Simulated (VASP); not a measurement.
# InSi7O15 (a cell with a defect) in VASP: a series of runs, part 2 of 2

VASP 6.6.1.

### Step 4. Single point, PBE

INCAR reads:

```
SYSTEM = InSi7O15
PREC = Accurate ; ENCUT = 520
EDIFF = 1E-6 ; ISMEAR = -1
SIGMA = 0.01 ; LREAL = .False.
LASPH = .True. ; NELM = 120
ALGO = Normal ; ISIF = 2
LWAVE = .False. ; LCHARG = .False.
GGA = PE ; NELECT = 130.0
NBANDS = 82 ; GGA_COMPAT = .False.
```

KPOINTS reads:

```
Automatic mesh
0
Gamma
  1 1 1
  0 0 0
```

POSCAR reads:

```
InSi7O15
1.0
    0.0000000000      5.0813926900      7.0944098900
    5.0813926900      0.0000000000      7.0944098900
    5.0813926900      5.0813926900      0.0000000000
Si In O
7 1 15
Direct
    0.2590100444      0.2368011724      0.5327264431
    0.7664852125      0.7163591908      1.0526379225
    0.1710889741      0.5643063697      0.1364123539
    0.7295537616     -0.0620866892      0.5930594293
    0.3204466061      0.9379603846      0.3227496984
    0.8645282715      0.3910063167      0.8808497264
    0.0196767339     -0.0145388858      0.1554646209
    0.4521555325      0.5854502887      0.7409746525
    0.1018330364      0.3035334486      0.7496087364
    0.5348454691      0.8914787999      0.1550189468
    1.1722829050      0.7737886096      0.0583952538
    0.4935593455      0.0777329907      0.5918881561
    0.9309764048      0.6538419486      1.1665766973
    0.1459940926      1.0418374721      0.1920449264
    0.7059781169      0.5565232241      0.7197690044
   -0.1427465402      0.1887533266      0.0077060028
    0.3468717556      0.7304681668      0.4794517066
    0.2376870778      0.1070368722      0.4495741147
    0.7999427843      0.5108826605      1.0534426111
    0.3363496693      0.4313370142      0.9550043748
    0.8885552756     -0.0688576418      0.3837547768
    0.2377613637      0.4381485533      0.3621692431
    0.8130144266      0.8273634456      0.8006290172
```

Potentials or basis: VASP PAW PBE potentials, release 64 (Si, In_d, O).

On the command line:

```console
> cat potpaw_PBE.64/Si/POTCAR potpaw_PBE.64/In_d/POTCAR potpaw_PBE.64/O/POTCAR > POTCAR
> mpirun -np 1 vasp_gam > vasp.out
```

OUTCAR:

```text
SYSTEM = InSi7O15
   PREC = Accurate
   ENCUT = 520
   EDIFF = 1E-6
   ISMEAR = -1
   LREAL = .False.
   LASPH = .True.
   NELM = 120
   ISIF = 2
   GGA = PE
   NELECT = 130.0

 ion  position               nearest neighbor table
   1  0.259  0.237  0.533-   9 1.61  18 1.61  22 1.61  12 1.66   3 3.01   6 3.08
   2  0.766  0.716  0.053-  10 1.61  13 1.61  19 1.61  23 1.69   6 3.02   3 3.08   4 3.09   5 3.09

   3  0.171  0.564  0.136-  20 1.62  22 1.63  13 1.63  11 1.68   8 2.92   1 3.01   7 3.02   2 3.08

   4  0.730  0.938  0.593-  12 1.55  21 1.56  23 1.57   2 3.09
   5  0.320  0.938  0.323-  17 1.61  10 1.63  14 1.64  18 1.64   7 3.04   2 3.09   8 3.22
   6  0.865  0.391  0.881-  15 1.63   9 1.63  19 1.63  16 1.65   7 2.89   2 3.02   1 3.08   8 3.22

   7  0.020  0.985  0.155-  14 1.61  16 1.63  11 1.65  21 1.66   6 2.89   3 3.02   5 3.04
   8  0.452  0.585  0.741-  17 1.98  15 2.00  20 2.00  11 2.66   3 2.92   6 3.22   5 3.22
   9  0.102  0.304  0.750-   1 1.61   6 1.63
  10  0.535  0.891  0.155-   2 1.61   5 1.63
  11  0.172  0.774  0.058-   7 1.65   3 1.68   8 2.66
  12  0.494  0.078  0.592-   4 1.55   1 1.66
  13  0.931  0.654  0.167-   2 1.61   3 1.63
  14  0.146  0.042  0.192-   7 1.61   5 1.64
  15  0.706  0.557  0.720-   6 1.63   8 2.00
  16  0.857  0.189  0.008-   7 1.63   6 1.65
  17  0.347  0.730  0.479-   5 1.61   8 1.98
  18  0.238  0.107  0.450-   1 1.61   5 1.64
  19  0.800  0.511  0.053-   2 1.61   6 1.63
  20  0.336  0.431  0.955-   3 1.62   8 2.00
  21  0.889  0.931  0.384-   4 1.56   7 1.66
  22  0.238  0.438  0.362-   1 1.61   3 1.63
  23  0.813  0.827  0.801-   4 1.57   2 1.69

  LATTYP: Found a body centered tetragonal cell.
 ALAT       =     7.1861744579
 C/A-ratio  =     1.9744608015

  Lattice vectors:

 A1 = (  -5.0813926900,   0.0000000000,   7.0944098900)
 A2 = (   5.0813926900,   0.0000000000,   7.0944098900)
 A3 = (   0.0000000000,   5.0813926900,  -7.0944098900)

Analysis of symmetry for initial positions (statically):
=====================================================================
 Subroutine PRICEL returns:
[... 166 lines left out ...]
   GGA     = PE    functional components
   LHFCALC =     F    Hartree Fock is set to
   AEXX    =    0.0000 exact exchange contribution
   IVDW    =     0    specifies the selected vdW correction
   LEPSILON=     F    determine dielectric tensor
   LRPA    =     F    only Hartree local field effects (RPA)
 non-spin polarized calculation
  energy-cutoff  :      520.00
  volume of cell :      366.36
 maximum number of plane-waves:      4932
 NGX is ok and might be reduce to    70
   NGX = 33   NGY = 33   NGZ = 27

 number of electron     130.0000005 magnetization

 Free energy of the ion-electron system (eV)
  ---------------------------------------------------
  ext. energy  EPLUGINS =         0.00000000
  ---------------------------------------------------
  free energy    TOTEN  =      -174.37993894 eV

  energy without entropy =     -174.37993894  energy(sigma->0) =     -174.37993894

 E-fermi :   0.3143     XC(G=0):  -8.0703

 val. band max:        0.0510811884   @ k =   0.0000   0.0000   0.0000
 cond. band min:       3.5741946637   @ k =   0.0000   0.0000   0.0000
 fundamental gap:      3.5231134753
 Fermi energy:         0.3143274096

 k-point     1 :       0.0000    0.0000    0.0000
  band No.  band energies     occupation
      1     -19.7860      2.00000
      2     -19.0457      2.00000
      3     -18.9838      2.00000
      4     -18.8669      2.00000
      5     -18.4658      2.00000
      6     -18.3108      2.00000
[... 69 lines left out ...]
     76       9.0954      0.00000
     77       9.2496      0.00000
 [bands above 77 left out]

------------------------ aborting loop because EDIFF is reached ----------------------------------------

  FORCE on cell =-STRESS in cart. coord.  units (eV):
  Direction    XX          YY          ZZ          XY          YZ          ZX
  --------------------------------------------------------------------------------------
  -------------------------------------------------------------------------------------
  Total       -5.7591222     -2.1045206     -2.4845761      0.4232440      0.4107117     -1.4962534
  in kB      -25.1857615     -9.2034779    -10.8655343      1.8509283      1.7961222     -6.5434073
  external PRESSURE =     -15.0849246 kB  Pullay stress =       0.0000000 kB

 VOLUME and BASIS-vectors are now :
 -----------------------------------------------------------------------------
  energy-cutoff  :      520.00
  volume of cell :      366.36
      direct lattice vectors                 reciprocal lattice vectors
     0.000000000  5.081392690  7.094409890    -0.098398221  0.098398221  0.070478025
     5.081392690  0.000000000  7.094409890     0.098398221 -0.098398221  0.070478025
     5.081392690  5.081392690  0.000000000     0.098398221  0.098398221 -0.070478025

 POSITION                                       TOTAL-FORCE (eV/Angst)
 -----------------------------------------------------------------------------------
      3.91027      4.02312      3.51749        -0.006690      0.078471      0.028045
      3.90758      4.16229     10.51991         0.009282     -0.062812      0.081559
      3.56063      1.56254      5.21720         0.002261     -0.009014      0.068038
      7.77947      6.72072     11.82969        -0.074376      0.106505      0.049603
      6.40616      3.26833      8.92766         0.034519     -0.138357      0.069503
      6.46280      8.86895      8.90728        -0.014055      0.037148      0.012215
[... 15 lines left out ...]
      4.06673      3.04848      4.79518        -0.006250      0.009441      0.024289
      8.27247      8.19956     11.63751        -0.032511     -0.003641     -0.083629
 -----------------------------------------------------------------------------------
    total drift:                               -0.000391      0.000719      0.001032

  FREE ENERGIE OF THE ION-ELECTRON SYSTEM (eV)
  ---------------------------------------------------
  free  energy   TOTEN  =      -174.3799389385 eV

  energy  without entropy=     -174.3799389385  energy(sigma->0) =     -174.37993894
```

OSZICAR:

```text
N       E                     dE             d eps       ncg     rms          rms(c)
DAV:   1     0.162387935772E+04    0.16239E+04   -0.70059E+04   164   0.163E+03
DAV:   2     0.177272913905E+02   -0.16062E+04   -0.15440E+04   204   0.429E+02
DAV:   3    -0.188265129355E+03   -0.20599E+03   -0.20344E+03   166   0.180E+02
DAV:   4    -0.199053757069E+03   -0.10789E+02   -0.10676E+02   208   0.459E+01
DAV:   5    -0.199487243128E+03   -0.43349E+00   -0.43241E+00   224   0.865E+00    0.393E+01
DAV:   6    -0.174470921930E+03    0.25016E+02   -0.10321E+02   240   0.510E+01    0.204E+01
DAV:   7    -0.174497204712E+03   -0.26283E-01   -0.52777E+00   208   0.837E+00    0.763E+00
DAV:   8    -0.174388262547E+03    0.10894E+00   -0.45601E-01   240   0.335E+00    0.365E+00
DAV:   9    -0.174373813908E+03    0.14449E-01   -0.13455E-01   264   0.214E+00    0.721E-01
DAV:  10    -0.174376801679E+03   -0.29878E-02   -0.20797E-02   208   0.801E-01    0.620E-01
DAV:  11    -0.174379431118E+03   -0.26294E-02   -0.86564E-03   240   0.448E-01    0.339E-01
DAV:  12    -0.174379880542E+03   -0.44942E-03   -0.12344E-03   232   0.189E-01    0.148E-01
DAV:  13    -0.174379971931E+03   -0.91389E-04   -0.44016E-04   192   0.957E-02    0.625E-02
DAV:  14    -0.174379942457E+03    0.29474E-04   -0.12305E-04   240   0.603E-02    0.435E-02
DAV:  15    -0.174379943146E+03   -0.68861E-06   -0.50115E-05   192   0.324E-02    0.167E-02
DAV:  16    -0.174379940157E+03    0.29895E-05   -0.47089E-06   192   0.116E-02    0.757E-03
DAV:  17    -0.174379938884E+03    0.12724E-05   -0.33442E-06   152   0.845E-03    0.222E-03
DAV:  18    -0.174379938939E+03   -0.54355E-07   -0.48155E-07   136   0.366E-03
   1 F= -.17437994E+03 E0= -.17437994E+03  d E =-.201810E-11
```

stdout:

```text
POSCAR found type information on POSCAR SiInO
 POSCAR found :  3 types and      23 ions
 scaLAPACK will be used
 -----------------------------------------------------------------------------
|                                                                             |
|                                                                             |
|     You have a (more or less) 'large supercell' and for larger cells it     |
|     might be more efficient to use real-space projection operators.         |
|     Therefore, try LREAL= Auto in the INCAR file.                           |
|     Mind: For very accurate calculation, you might also keep the            |
|     reciprocal projection scheme (i.e. LREAL=.FALSE.).                      |
|                                                                             |
 -----------------------------------------------------------------------------

 LDA part: xc-table for (Slater+PW92), standard interpolation
 POSCAR, INCAR and KPOINTS ok, starting setup
 FFT: planning ... GRIDC
 FFT: planning ... GRID_SOFT
 FFT: planning ... GRID
 WAVECAR not read
 entering main loop
 the old and the new charge density differ
 old charge density:   131.00000 new  130.00000
    0.393E+01
```

It took 99 s on 1 thread of Intel Xeon (Emerald Rapids), shared host; peak memory 0.55 GiB.

What came out:

* Free energy: -174.3799 eV
* Largest force: 0.159 eV/Å

Forces on the atoms (eV/Å):
```
Si  -0.007  0.078  0.028
Si   0.009 -0.063  0.082
Si   0.002 -0.009  0.068
Si  -0.074  0.107  0.050
Si   0.035 -0.138  0.070
Si  -0.014  0.037  0.012
Si  -0.060  0.068 -0.061
In   0.047  0.028 -0.053
O    0.087 -0.023 -0.029
O   -0.003  0.020  0.021
O    0.026 -0.015  0.039
O    0.028 -0.085 -0.079
O    0.014  0.031  0.007
O    0.002 -0.017  0.011
O    0.020 -0.057  0.049
O   -0.038 -0.061  0.000
O   -0.043  0.041 -0.082
O   -0.040 -0.021 -0.043
O    0.055  0.074 -0.016
O   -0.016  0.028 -0.043
O    0.010 -0.028  0.029
O   -0.006  0.009  0.024
O   -0.033 -0.004 -0.084
```

Caveat: the k points lie up to 0.98 Å⁻¹ apart, too coarse for converged energies, forces and pressures; the cell carries a net charge on a neutralising background, which shifts energy and pressure; the cell is charged against a uniform background, so pressure and absolute levels hang on convention; spin-orbit coupling is left out, which moves the levels of the heavy elements.
